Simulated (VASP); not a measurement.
Input of a VASP 6.6.1 run:

The input INCAR:

```
PREC = Accurate ; ENCUT = 520
EDIFF = 1E-6 ; ISMEAR = 0
SIGMA = 0.01 ; LREAL = False
LASPH = True ; NELM = 80
ALGO = Normal ; ISIF = 2
LWAVE = False ; LCHARG = False
GGA = PE ; NBANDS = 18
```

KPOINTS

```
regular mesh
0
Gamma
  6 6 6
```

File POSCAR:

```
LiCl
1.0
    2.0210171477      1.1668347943      7.1510220907
   -2.0210171477      1.1668347943      7.1510220907
    0.0000000000     -2.3336695885      7.1510220907
Li Cl
2 2
Direct
    0.8830248662      0.8830248662      0.8830248662
    0.1169751338      0.1169751338      0.1169751338
    0.2326958918      0.2326958918      0.2326958918
    0.7673041082      0.7673041082      0.7673041082
```

Potentials or basis: VASP PAW PBE potentials, release 64 (Li_sv, Cl).

The run is started by

```bash
$ cat potpaw_PBE.64/Li_sv/POTCAR potpaw_PBE.64/Cl/POTCAR > POTCAR
$ mpirun -np 1 vasp_std > vasp.out
```

(1) What does it give for the band gap on the k mesh?

Results:

(1) 5.76 eV (least direct gap 5.79 eV).

The PBE single point behind this (4 atoms in its input) took 64 s (wall time) on one MPI rank of Intel Xeon 6975P-C (Granite Rapids). The host was shared, so the time is rough.
